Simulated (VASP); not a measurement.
Input of a VASP 6.6.1 run:

Contents of INCAR:

```
ALGO = Normal
EDIFF = 1E-6
ENCUT = 500
GGA = PE
GGA_COMPAT = F
ISIF = 2
ISMEAR = 0
LASPH = T
LCHARG = T
LELF = T
LREAL = F
LVHAR = T
LWAVE = F
NBANDS = 37
NELM = 120
PREC = Accurate
SIGMA = 0.15
```

KPOINTS

```
k-points
0
Gamma
  3 3 2
```

POSCAR

```
PtAu2Se4
1.0
    5.6913601448      0.0000000029      0.0000000000
   -2.8456800749      4.9288624660      0.0000000000
    0.0000000000      0.0000000000      9.9997538513
Pt Se Au
1 4 2
Direct
    0.0000000000      0.0000000000      0.5000000000
    0.5000000000      0.0000000000      0.0000000000
    0.0000000000      0.5000000000      0.0000000000
    0.5000000000      0.5000000000      0.0000000000
    0.0000000000      0.0000000000      0.0000000000
    0.0000000000      0.0000000000      0.2495009380
    0.0000000000      0.0000000000      0.7504990620
```

Potentials or basis: VASP PAW PBE potentials, release 64 (Pt, Se, Au).

The run is started by

```console
$ cat potpaw_PBE.64/Pt/POTCAR potpaw_PBE.64/Se/POTCAR potpaw_PBE.64/Au/POTCAR > POTCAR
$ mpirun -np 1 vasp_std > vasp.out
```

**Question.** Estimate the band gap on the k mesh.

**Answer.** Zero (bands 28 and 29 overlap by 1.18 eV).

**Question.** Estimate the pressure.

**Answer.** -0.1 GPa.

Stress tensor (GPa, compression positive):
```
-0.07  0.00  0.00
 0.00 -0.07  0.00
 0.00  0.00 -0.23
```

Caveat: the k points lie up to 0.42 Å⁻¹ apart, too coarse for converged energies and pressures of a metal; spin-orbit coupling is left out, which moves the levels of the heavy elements.

Cost: the PBE single point behind this (7 atoms in its input) took 3.3 min of wall time on one MPI rank of Intel Xeon 8481C. The host was shared with other jobs.
